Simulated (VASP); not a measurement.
# Hf5H2 (P4/mmm) in VASP: further runs

Runs on Hf5H2. Level: PBE. Tasks: single point.

Program: VASP 6.6.1. These are calculated values, not measurements. Logs are shortened: lines on timing, memory, paths and dates and some standing lists are left out, and cuts for length are marked.

## (1) The cell of the first run

The structure is tetragonal, space group P4/mmm (No. 123). Conventional cell: a = 6.507 Å, b = 6.507 Å, c = 3.290 Å, α = 90.00°, β = 90.00°, γ = 90.00°. Hf (site symmetry m2m) has 2 H at 2.55 Å and 7 Hf at 2.60 to 3.50 Å within 3.6 Å. Hf (site symmetry 4/mmm) has 2 H at 1.64 Å within 2.2 Å. Within 2.2 Å of H (site symmetry 4/mmm) lie 2 Hf at 1.64 Å. Within 3.4 Å of H (site symmetry 4/mmm) lie 8 Hf at 2.55 Å and 2 H at 3.29 Å.

The cell was generated, and may not be a known phase.

## (2) Single point, PBE

Contents of INCAR:

```
SYSTEM = Hf5H2
PREC     = Accurate       ! precision mode
ENCUT    = 500            ! plane-wave cutoff, eV
EDIFF    = 1E-6           ! SCF threshold, eV
ISMEAR   = 0              ! smearing method
SIGMA    = 0.2            ! smearing width, eV
LREAL    = .FALSE.        ! projectors in reciprocal space
LASPH    = .TRUE.         ! aspherical terms in the spheres
NELM     = 120            ! most SCF steps
ALGO     = Normal         ! electronic algorithm
ISIF     = 2              ! what is computed and relaxed
LWAVE    = .FALSE.        ! write WAVECAR
LCHARG   = .FALSE.        ! write CHGCAR
GGA      = PE             ! functional
NBANDS   = 35             ! bands
GGA_COMPAT= .FALSE.
```

Contents of KPOINTS:

```
Automatic mesh
0
G
  3 3 4
  0 0 0
```

Contents of POSCAR:

```
Hf5H2
1.0
    6.5074118755      0.0000000000      0.0000000000
    0.0000000000      6.5074118755      0.0000000000
    0.0000000000      0.0000000000      3.2895813634
Hf H
5 2
Direct
    0.6998627411      0.0000000000      0.5000000000
    0.3001372589      0.0000000000      0.5000000000
    0.0000000000      0.3001372589      0.5000000000
    0.0000000000      0.6998627411      0.5000000000
    0.5000000000      0.5000000000      0.5000000000
    0.5000000000      0.5000000000      0.0000000000
    0.0000000000      0.0000000000      0.0000000000
```

Potentials or basis: VASP PAW PBE potentials, release 64 (Hf_pv, H).

Started as:

```bash
$ cat potpaw_PBE.64/Hf_pv/POTCAR potpaw_PBE.64/H/POTCAR > POTCAR
$ mpirun -np 1 vasp_std > vasp.out
```

OUTCAR:

```text
SYSTEM = Hf5H2
   PREC = Accurate
   ENCUT = 500
   EDIFF = 1E-6
   ISMEAR = 0
   LREAL = .FALSE.
   LASPH = .TRUE.
   NELM = 120
   ISIF = 2
   GGA = PE

 ion  position               nearest neighbor table
   1  0.700  0.000  0.500-   2 2.60   3 2.76   4 2.76   5 3.50   5 3.50
   2  0.300  0.000  0.500-   1 2.60   3 2.76   4 2.76   5 3.50   5 3.50
   3  0.000  0.300  0.500-   4 2.60   2 2.76   1 2.76   5 3.50   5 3.50
   4  0.000  0.700  0.500-   3 2.60   2 2.76   1 2.76   5 3.50   5 3.50
   5  0.500  0.500  0.500-   6 1.64   6 1.64   3 3.50   4 3.50   1 3.50   2 3.50   1 3.50   2 3.50
                             3 3.50   4 3.50
   6  0.500  0.500  0.000-   5 1.64   5 1.64
   7  0.000  0.000  0.000-

  LATTYP: Found a simple tetragonal cell.
 ALAT       =     6.5074118755
 C/A-ratio  =     0.5055130098

  Lattice vectors:

 A1 = (   6.5074118755,   0.0000000000,   0.0000000000)
 A2 = (   0.0000000000,   6.5074118755,   0.0000000000)
 A3 = (   0.0000000000,   0.0000000000,   3.2895813634)

Analysis of symmetry for initial positions (statically):
=====================================================================
 Subroutine PRICEL returns:
 Original cell was already a primitive cell.

 Routine SETGRP: Setting up the symmetry group for a
 simple tetragonal supercell.

 Subroutine GETGRP returns: Found 16 space group operations
 (whereof 16 operations were pure point group operations)
 out of a pool of 16 trial point group operations.

The static configuration has the point symmetry D_4h.

Analysis of symmetry for dynamics (positions and initial velocities):
=====================================================================
 Subroutine PRICEL returns:
 Original cell was already a primitive cell.

 Routine SETGRP: Setting up the symmetry group for a
 simple tetragonal supercell.

 Subroutine GETGRP returns: Found 16 space group operations
 (whereof 16 operations were pure point group operations)
 out of a pool of 16 trial point group operations.

The dynamic configuration has the point symmetry D_4h.

 Subroutine INISYM returns: Found 16 space group operations
 (whereof 16 operations are pure point group operations),
 and found     1 'primitive' translations

[... 88 lines left out ...]
   EDIFF  = 0.1E-05   stopping-criterion for ELM
   LREAL  =      F    real-space projection
   EDIFFG = 0.1E-04   stopping-criterion for IOM
   NSW    =      0    number of steps for IOM
   IBRION =     -1    ionic relax: 0-MD 1-quasi-New 2-CG
   NFREE  =      0    steps in history (QN), initial steepest desc. (CG)
   ISIF   =      2    stress and relaxation
   ISYM   =      2    0-nonsym 1-usesym 2-fastsym
   POTIM  = 0.5000    time-step for ionic-motion
   TEBEG  =    0.0;   TEEND  =   0.0 temperature during run
   PSTRESS=    0.0 pullay stress
   NELECT =      52.0000    total number of electrons
   NUPDOWN=      -1.0000    fix difference up-down
   EMIN   =  10.00;   EMAX   =-10.00  energy-range for DOS
   EFERMI =   0.00;   METHOD = LEGACY
   ISMEAR =     0;   SIGMA  =   0.20  broadening in eV -4-tet -1-fermi 0-gaus
   EFERMI_NEDOS =   21; number of points for ismear=-14 and -15
   IALGO  =     38    algorithm
   IMIX   =      4    mixing-type and parameters
     AMIX     =   0.40;   BMIX     =  1.00
     AMIX_MAG =   1.60;   BMIX_MAG =  1.00
  volume/ion in A,a.u.               =      19.90       134.29
  Fermi-wavevector in a.u.,A,eV,Ry     =   1.178755  2.227524 18.904796  1.389463
  Thomas-Fermi vector in A             =   2.315078
   LORBIT       =      0    0 simple, 1 ext, 2 COOP (PROOUT), +10 PAW based schemes
   GGA     = PE    functional components
   LHFCALC =     F    Hartree Fock is set to
   AEXX    =    0.0000 exact exchange contribution
   IVDW    =     0    specifies the selected vdW correction
   LEPSILON=     F    determine dielectric tensor
   LRPA    =     F    only Hartree local field effects (RPA)
 non-spin polarized calculation
 Gauss-broadening in eV      SIGMA  =   0.20
  energy-cutoff  :      500.00
  volume of cell :      139.30
 maximum number of plane-waves:      3568
 NGX is ok and might be reduce to    48

 number of electron      52.0000015 magnetization

 Free energy of the ion-electron system (eV)
  ---------------------------------------------------
  ext. energy  EPLUGINS =         0.00000000
  ---------------------------------------------------
  free energy    TOTEN  =       -49.83931909 eV

  energy without entropy =      -49.74230405  energy(sigma->0) =      -49.79081157

 E-fermi :   3.2401     XC(G=0): -10.3553

 val. band max:        3.2195194061   @ k =   0.3333   0.0000   0.5000
 cond. band min:       3.2994734901   @ k =   0.0000   0.0000   0.0000
 fundamental gap:      0.0799540841
 Fermi energy:         3.2400753766

 k-point     1 :       0.0000    0.0000    0.0000
  band No.  band energies     occupation
      1     -28.2563      2.00000
      2     -28.0371      2.00000
      3     -28.0371      2.00000
      4     -27.8745      2.00000
      5     -27.5133      2.00000
      6     -27.4869      2.00000
[... 331 lines left out ...]
     34       5.7455      0.00000
     35       6.1359      0.00000

------------------------ aborting loop because EDIFF is reached ----------------------------------------

  FORCE on cell =-STRESS in cart. coord.  units (eV):
  Direction    XX          YY          ZZ          XY          YZ          ZX
  --------------------------------------------------------------------------------------
  -------------------------------------------------------------------------------------
  Total       -0.2783156     -0.2783156     -0.1844473      0.0000000      0.0000000     -0.0000000
  in kB       -3.2010382     -3.2010382     -2.1214148      0.0000000      0.0000000     -0.0000000
  external PRESSURE =      -2.8411637 kB  Pullay stress =       0.0000000 kB

 VOLUME and BASIS-vectors are now :
 -----------------------------------------------------------------------------
  energy-cutoff  :      500.00
  volume of cell :      139.30
      direct lattice vectors                 reciprocal lattice vectors
     6.507411875  0.000000000  0.000000000     0.153670925  0.000000000  0.000000000
     0.000000000  6.507411875  0.000000000     0.000000000  0.153670925  0.000000000
     0.000000000  0.000000000  3.289581363     0.000000000  0.000000000  0.303990049

 POSITION                                       TOTAL-FORCE (eV/Angst)
 -----------------------------------------------------------------------------------
      4.55430      0.00000      1.64479         0.007736      0.000000      0.000000
      1.95312      0.00000      1.64479        -0.007736      0.000000     -0.000000
      0.00000      1.95312      1.64479        -0.000000     -0.007736      0.000000
      0.00000      4.55430      1.64479        -0.000000      0.007736     -0.000000
      3.25371      3.25371      1.64479        -0.000000      0.000000      0.000000
      3.25371      3.25371      0.00000        -0.000000      0.000000      0.000000
      0.00000      0.00000      0.00000        -0.000000      0.000000      0.000000
 -----------------------------------------------------------------------------------
    total drift:                                0.000000      0.000000      0.000000

  FREE ENERGIE OF THE ION-ELECTRON SYSTEM (eV)
  ---------------------------------------------------
  free  energy   TOTEN  =       -49.8393190921 eV

  energy  without entropy=      -49.7423040507  energy(sigma->0) =      -49.79081157
```

OSZICAR:

```text
N       E                     dE             d eps       ncg     rms          rms(c)
DAV:   1     0.210345475152E+03    0.21035E+03   -0.27201E+04   638   0.132E+03
DAV:   2    -0.383701402608E+02   -0.24872E+03   -0.23986E+03   721   0.341E+02
DAV:   3    -0.523356305593E+02   -0.13965E+02   -0.13445E+02   860   0.489E+01
DAV:   4    -0.527408509323E+02   -0.40522E+00   -0.40082E+00   812   0.843E+00
DAV:   5    -0.527521786778E+02   -0.11328E-01   -0.11308E-01   812   0.116E+00    0.838E+01
DAV:   6    -0.504262465780E+02    0.23259E+01   -0.31636E+00   736   0.737E+00    0.503E+01
DAV:   7    -0.499876915064E+02    0.43856E+00   -0.44295E+00   680   0.857E+00    0.581E+00
DAV:   8    -0.498670418409E+02    0.12065E+00   -0.56367E-01   828   0.291E+00    0.532E+00
DAV:   9    -0.498403776111E+02    0.26664E-01   -0.14924E-01   739   0.146E+00    0.239E+00
DAV:  10    -0.498442550573E+02   -0.38774E-02   -0.22286E-02   772   0.582E-01    0.206E+00
DAV:  11    -0.498392257875E+02    0.50293E-02   -0.11682E-02   801   0.401E-01    0.962E-01
DAV:  12    -0.498393510853E+02   -0.12530E-03   -0.16007E-03   804   0.153E-01    0.117E-01
DAV:  13    -0.498393163727E+02    0.34713E-04   -0.82716E-05   748   0.374E-02    0.266E-01
DAV:  14    -0.498393219511E+02   -0.55784E-05   -0.44315E-05   788   0.272E-02    0.416E-02
DAV:  15    -0.498393192154E+02    0.27357E-05   -0.76656E-06   748   0.108E-02    0.525E-02
DAV:  16    -0.498393190921E+02    0.12326E-06   -0.20510E-06   700   0.525E-03
   1 F= -.49839319E+02 E0= -.49790812E+02  d E =-.970150E-01
```

stdout:

```text
POSCAR found type information on POSCAR HfH
 POSCAR found :  2 types and       7 ions
 scaLAPACK will be used
 LDA part: xc-table for (Slater+PW92), standard interpolation
 POSCAR, INCAR and KPOINTS ok, starting setup
 FFT: planning ... GRIDC
 FFT: planning ... GRID_SOFT
 FFT: planning ... GRID
 WAVECAR not read
 entering main loop
```

Run time: 50 s. Hardware: 1 thread of Intel Xeon 8481C, shared host; peak memory 0.23 GiB.

What came out:

```
Free energy            : -49.8393 eV
Pressure               : -0.3 GPa
Largest force          : 0.008 eV/Å
Band gap on the k mesh : zero (bands 26 and 27 overlap by 0.65 eV)
```

Forces on the atoms (eV/Å):
```
Hf   0.008  0.000  0.000
Hf  -0.008  0.000  0.000
Hf   0.000 -0.008  0.000
Hf   0.000  0.008  0.000
Hf   0.000  0.000  0.000
H    0.000  0.000  0.000
H    0.000  0.000  0.000
```

Caveat: the k points lie up to 0.48 Å⁻¹ apart, too coarse for converged energies and pressures of a metal; spin-orbit coupling is left out, which moves the levels of the heavy elements.

## (3) Single point, PBE

This run uses another cell than the first one, of 18.48 Å³/atom.

Contents of INCAR:

```
SYSTEM = Hf5H2
ALGO = Normal ; EDIFF = 1E-6
ENCUT = 500 ; GGA = PE
GGA_COMPAT = .FALSE. ; ISIF = 2
ISMEAR = 0 ; LASPH = .TRUE.
LCHARG = .FALSE. ; LREAL = .FALSE.
LWAVE = .FALSE. ; NBANDS = 35
NELM = 120 ; PREC = Accurate
SIGMA = 0.2
```

Contents of KPOINTS:

```
k-points
0
G
  3 3 4
  0 0 0
```

Contents of POSCAR:

```
Hf5H2
1.0
    6.5755383258      0.0000000000      0.0000000000
    0.0000000000      6.5755383258      0.0000000000
    0.0000000000      0.0000000000      2.9918495227
Hf H
5 2
Direct
    0.7958293023      0.5000000000      0.0000000000
    0.2041706977      0.5000000000      0.0000000000
    0.5000000000      0.7958293023      0.0000000000
    0.5000000000      0.2041706977      0.0000000000
    0.0000000000      0.0000000000      0.5000000000
    0.0000000000      0.5000000000      0.5000000000
    0.5000000000      0.0000000000      0.5000000000
```

Potentials or basis: VASP PAW PBE potentials, release 64 (Hf_pv, H).

Started as:

```bash
$ cat potpaw_PBE.64/Hf_pv/POTCAR potpaw_PBE.64/H/POTCAR > POTCAR
$ mpirun -np 1 vasp_std > vasp.out
```

It took 56 s on 1 thread of Intel Xeon (Emerald Rapids), shared host; peak memory 0.23 GiB.

It converged, with:

```
Free energy            : -52.7910 eV
Pressure               : -0.3 GPa
Largest force          : 0.017 eV/Å
Band gap on the k mesh : zero (bands 26 and 27 overlap by 0.85 eV)
```

Forces on the atoms (eV/Å):
```
Hf   0.017  0.000  0.000
Hf  -0.017  0.000  0.000
Hf   0.000  0.017  0.000
Hf   0.000 -0.017  0.000
Hf   0.000  0.000  0.000
H    0.000  0.000  0.000
H    0.000  0.000  0.000
```

Levels at points of the mesh, in eV from the Fermi level:
```
           k point  band 22  band 23  band 24  band 25  band 26  band 27  band 28  band 29  band 30  band 31
(0.00, 0.00, 0.00)    -1.40    -1.40    -1.29    -0.53    -0.20     0.07     0.07     0.12     0.82     1.02
(0.00, 0.00, 0.50)    -1.49    -1.17    -1.17    -1.12     0.25     0.25     0.87     1.49     1.67     2.22
```

Caveat: the k points lie up to 0.53 Å⁻¹ apart, too coarse for converged energies and pressures of a metal; spin-orbit coupling is left out, which moves the levels of the heavy elements.

The gap in the log of VASP goes by the Fermi energy; the results here count the filled bands.